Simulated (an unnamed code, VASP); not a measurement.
**Two plane-wave programs on Pd**

```
Pd
1.0
    -2.46092    2.46092    1.32117
     2.46092   -2.46092    1.32117
     2.46092    2.46092   -1.32117
Pd
2
Direct
  0.00000 0.00000 0.00000
  0.75000 0.25000 0.50000
```

Alike in both runs: functional PBEsol; k mesh 24 × 24 × 24; occupations gaussian, width 0.1 eV; no spin polarisation.

The unnamed code relaxed the structure, and its values are those at the end. VASP's run is a single point on that final structure, the one shown.

|  | VASP | unnamed code |
| --- | --- | --- |
| version | VASP 6.6.1 | unnamed code |
| potentials or method | VASP PAW PBE potentials, release 64 (Pd) | scalar-relativistic, plane waves, PAW |
| plane-wave cutoff (eV) | 520 | 420 |
| valence electrons in the cell | 20 | 36 |

The unnamed code gave:

| Item | Value |
| --- | --- |
| gap on the k mesh at the Fermi level (eV) | none |
| pressure (GPa) | 0.0 |

Which values does VASP return?

gap on the k mesh at the Fermi level (eV): none; pressure (GPa): -0.4.

VASP's potentials were made for PBE, not for PBEsol. A gap of «none» marks a metal or a gap that the smearing closes. VASP's potentials hold 20 valence electrons a cell and the unnamed code's 36, so a difference there can come from the potentials and not from the codes.
